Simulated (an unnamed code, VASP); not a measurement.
## NaCl in VASP and in the unnamed code

Contents of INCAR:

```
SYSTEM = NaCl
  PREC = Accurate
  ENCUT = 1130
  EDIFF = 1E-6
  ISMEAR = 0
  SIGMA = 0.1
  LREAL = .False.
  LASPH = .True.
  NELM = 200
  ALGO = Normal
  ISIF = 2
  LWAVE = .False.
  LCHARG = .False.
  LDAU = .True.
  LDAUTYPE = 2
  LDAUL = -1 1
  LDAUU = 0 5.9
  LDAUJ = 0 0
  LDAUPRINT = 1
  GGA = PE
  NBANDS = 15
  GGA_COMPAT = .False.
```

Contents of KPOINTS:

```
regular mesh
0
Gamma
  6 6 6
  0 0 0
```

POSCAR

```
NaCl
1.0
    3.5021900000      0.0000000000      0.0000000000
    0.0000000000      3.5021900000      0.0000000000
    0.0000000000      0.0000000000      3.5021900000
Na Cl
1 1
Direct
    0.0000000000      0.0000000000      0.0000000000
    0.5000000000      0.5000000000      0.5000000000
```

Input for the unnamed code:

```yaml
crystal:
  lattice:
    - [3.50219, 0.0, 0.0]
    - [0.0, 3.50219, 0.0]
    - [0.0, 0.0, 3.50219]
  atoms:
    - { symbol: Na, position: [0.0, 0.0, 0.0] }
    - { symbol: Cl, position: [0.5, 0.5, 0.5] }
basis:
  ecutwfc: 420
kpoints:
  mp_grid: { grid: [6, 6, 6] }
hamiltonian:
  xc: pbe
  hubbard: { sites: [{ species: Cl, l: p, u_eff: 5.9 }], projectors: atomic }
scf:
  occupations: { method: gaussian, width: 0.1 }
output:
  forces: true
  stress: true
  eigenvalues: true
```

Alike in both runs: task single point; functional PBE; k mesh 6 × 6 × 6; occupations gaussian, width 0.1 eV; no spin polarisation; Hubbard terms Cl p U = 5.9 eV.

```csv
,VASP,unnamed code
version,VASP 6.6.1,unnamed code
potentials or method,"VASP PAW PBE potentials, release 64 (Na_sv, Cl)","scalar-relativistic, plane waves, PAW"
plane-wave cutoff (eV),1130,420
valence electrons in the cell,16,16
```

The unnamed code gave:

* gap on the k mesh at the Fermi level (eV): 6.22
* least direct gap on the mesh (eV): 6.84
* pressure (GPa): -0.2

**Question.** Which values does VASP return?

**Answer.** gap on the k mesh at the Fermi level (eV): 4.32; least direct gap on the mesh (eV): 4.79; pressure (GPa): -0.6.

The programs project onto different local orbitals, so the same U acts differently, and such runs can settle in different states.

Cost of the runs:

- unnamed code: 1.9 s of wall time on 1 thread (processor not recorded), started by `dft run input.yaml --threads 1 --pin off --max-ram 1331MiB --backend cpu --events-out ev --progress --plain --runs-dir out`.

Each run was timed once on a host shared with other jobs, which can slow it. A run may also have computed things that aren't shown. The unnamed code was a development build.
